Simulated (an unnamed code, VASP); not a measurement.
**Mo: VASP beside the unnamed code**

INCAR

```
PREC = Accurate
ENCUT = 520
EDIFF = 1E-7
ISMEAR = 0
SIGMA = 0.15
LREAL = False
LASPH = True
NELM = 100
ALGO = Fast
ISIF = 2
LWAVE = False
LCHARG = True
GGA = PS
LELF = True
LVHAR = True
NBANDS = 13
```

Contents of KPOINTS:

```
regular mesh
0
Gamma
  22 22 22
```

Contents of POSCAR:

```
Mo
1.0
   -1.5710000000      1.6534775000      1.5710000000
    1.5710000000     -1.6534775000      1.5710000000
    1.5710000000      1.6534775000     -1.5710000000
Mo
1
Direct
    0.0000000000      0.0000000000      0.0000000000
```

Input for the unnamed code:

```yaml
crystal:
  lattice:
    - [-1.571, 1.6534775, 1.571]
    - [1.571, -1.6534775, 1.571]
    - [1.571, 1.6534775, -1.571]
  atoms:
    - { symbol: Mo, position: [0.0, 0.0, 0.0] }
basis:
  ecutwfc: 420
kpoints:
  mp_grid: { grid: [22, 22, 22] }
hamiltonian:
  xc: pbesol
scf:
  occupations: { method: gaussian, width: 0.15 }
output:
  forces: true
  stress: true
  eigenvalues: true
  write_density: true
  write_potential: true
  elf: true
  volumetric_format: npy
```

Change from the starting cell: strain +0.0525 x Voigt [0, 1, 0, 0, 0, 0], atoms carried along.

Alike in both runs: task single point; functional PBEsol; k mesh 22 × 22 × 22; occupations gaussian, width 0.15 eV; no spin polarisation.

|  | VASP | unnamed code |
| --- | --- | --- |
| version | VASP 6.6.1 | unnamed code |
| potentials or method | VASP PAW PBE potentials, release 64 (Mo_sv) | scalar-relativistic, plane waves, PAW |
| plane-wave cutoff (eV) | 520 | 420 |
| valence electrons in the cell | 14 | 14 |

The unnamed code gave:

* gap on the k mesh at the Fermi level (eV): none
* pressure (GPa): -15.1
* traceless stress, the component that is largest in VASP (GPa): -8.93

**Question.** Estimate VASP's values.

**Answer.** gap on the k mesh at the Fermi level (eV): none; pressure (GPa): -14.7; traceless stress, the component that is largest in VASP (GPa): -8.93.

VASP's potentials were made for PBE, not for PBEsol. A gap of «none» marks a metal or a gap that the smearing closes.

Cost of the runs:

- unnamed code: 8.2 s of wall time on 1 thread of an Arm Neoverse V2, started by `dft run input.yaml --threads 1 --pin off --max-ram 2560MiB --backend cpu --events-out ev --progress --plain --runs-dir out`.

Each time is that of a single run on a shared host, so it is rough. A run may also have computed things that aren't shown. The unnamed code was a development build.
